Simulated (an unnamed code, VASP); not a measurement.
One calculation of Ta2C, two programs

```
Ta C
1.0
     3.52330    0.00000    0.00000
     0.00000    3.52330    0.00000
     0.00000    0.00000    6.52136
Ta C
4 2
Direct
  0.00000 0.00000 0.00000
  0.50000 0.50000 0.00000
  0.00000 0.50000 0.36781
  0.50000 0.00000 0.63219
  0.00000 0.50000 0.72542
  0.50000 0.00000 0.27458
```

Alike in both runs: functional PBE; k mesh 10 × 10 × 6; occupations gaussian, width 0.1 eV; no spin polarisation.

The unnamed code relaxed the structure, and its values are those at the end. VASP's run is a single point on that final structure, the one shown.

|  | VASP | unnamed code |
| --- | --- | --- |
| version | VASP 6.6.1 | unnamed code |
| potentials or method | VASP PAW PBE potentials, release 64 (Ta_pv, C), cutoff 520 eV | scalar-relativistic, plane waves, PAW |
| valence electrons in the cell | 52 | 60 |

|  | VASP | unnamed code | unnamed code less VASP |
| --- | --- | --- | --- |
| gap on the k mesh at the Fermi level (eV) | none | none | - |
| pressure (GPa) | 0.5 | 0.0 | -0.53 |

A gap of «none» marks a metal or a gap that the smearing closes. VASP's potentials hold 52 valence electrons a cell and the unnamed code's 60, so a difference there can come from the potentials and not from the codes.

Spin-orbit coupling is off throughout.

How long it took:

|  | unnamed code | VASP |
| --- | --- | --- |
| wall time | 118 s | not given |
| run on | 1 thread | 1 core |
| processor | Intel Xeon Platinum 8259CL (Skylake/Cascade Lake) | Intel Xeon Platinum 8488C (Sapphire Rapids) |
| launch command | `dft run input.yaml --threads 1 --pin off --max-ram 2560MiB --backend cpu --events-out ev --progress --plain --runs-dir out` | `mpirun -np 1 vasp_std > vasp.out` |

Each run was timed once on a shared host, so it is rough. The unnamed code's time covers its whole relaxation, of 6 steps. The unnamed code was a development build. These times show the scale of the cost.
